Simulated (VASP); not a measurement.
A run of VASP 6.6.1:

File INCAR:

```
SYSTEM = HfO2
ALGO = Normal
EDIFF = 1E-6
ENCUT = 520
ISIF = 2
ISMEAR = 0
LASPH = .True.
LCHARG = .False.
LREAL = .False.
LWAVE = .False.
NBANDS = 56
NELM = 80
PREC = Accurate
SIGMA = 0.05
```

KPOINTS

```
k-points
0
Gamma
  5 7 3
  0 0 0
```

File POSCAR:

```
HfO2
1.0
    0.0000000000     -4.7888991458      0.0000000000
    0.0000000000      0.0000000000     -3.1858186391
   11.0777982917      0.0000000000      0.0000000000
Hf O
4 8
Direct
    0.0000000000      0.0000000000      0.2583406968
    0.0000000000      0.0000000000      0.6906377128
    0.5000000000      0.5000000000      0.0421921888
    0.5000000000      0.5000000000      0.4744892048
    0.1951075729      0.5000000000      0.7749821344
    0.1951075729      0.5000000000      0.3426851184
    0.6951075729      0.0000000000      0.8224417992
    0.6951075729      0.0000000000      0.3901447832
    0.3048924271      0.0000000000      0.1265366104
    0.3048924271      0.0000000000      0.5588336264
    0.8048924271      0.5000000000      0.1739962752
    0.8048924271      0.5000000000      0.6062932912
```

Potentials or basis: VASP PAW LDA potentials, release 64 (Hf_pv, O).

The run is started by

```console
$ cat potpaw_LDA.64/Hf_pv/POTCAR potpaw_LDA.64/O/POTCAR > POTCAR
$ mpirun -np 1 vasp_std > vasp.out
```

Hardware: 1 thread of Intel(R) Xeon(R) 6975P-C (Granite Rapids) (shared host).

Q: How long does it take, and how much memory?

A: Wall time 4.2 min on 1 thread of Intel(R) Xeon(R) 6975P-C (Granite Rapids) (shared host), peak memory 0.35 GiB. Counts: scf iterations 32, k points 32.
